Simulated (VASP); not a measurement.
A run of VASP 6.6.1 is set up as follows.

Contents of INCAR:

```
SYSTEM = CoO
PREC     = Accurate       ! precision mode
ENCUT    = 520            ! plane-wave cutoff, eV
EDIFF    = 1E-7           ! SCF threshold, eV
ISMEAR   = 0              ! smearing method
SIGMA    = 0.05           ! smearing width, eV
LREAL    = .FALSE.        ! projectors in reciprocal space
LASPH    = .TRUE.         ! aspherical terms in the spheres
NELM     = 100            ! most SCF steps
ALGO     = Normal         ! electronic algorithm
ISIF     = 2              ! what is computed and relaxed
LWAVE    = .FALSE.        ! write WAVECAR
LCHARG   = .FALSE.        ! write CHGCAR
GGA      = PE             ! functional
NBANDS   = 14             ! bands
```

Contents of KPOINTS:

```
Automatic mesh
0
G
  14 14 14
  0 0 0
```

Contents of POSCAR:

```
CoO
1.0
    0.0000000000      2.0231768845      2.0231768845
    2.0231768845      0.0000000000      2.0231768845
    2.0231768845      2.0231768845      0.0000000000
Co O
1 1
Direct
    0.0000000000      0.0000000000      0.0000000000
    0.5000000000      0.5000000000      0.5000000000
```

Potentials or basis: VASP PAW PBE potentials, release 64 (Co, O).

Run with:

```bash
$ cat potpaw_PBE.64/Co/POTCAR potpaw_PBE.64/O/POTCAR > POTCAR
$ mpirun -np 1 vasp_std > vasp.out
```

(1) Estimate the pressure.

Answers

(1) 10.3 GPa.

Caveat: an odd number of electrons without spin polarisation forces a metal; a magnetic or distorted state may lie lower; the run has no spin polarisation.

The PBE single point behind this (2 atoms in its input) took 19 s on one MPI rank of Intel Xeon 6975P-C. The host was shared, so the time is rough.
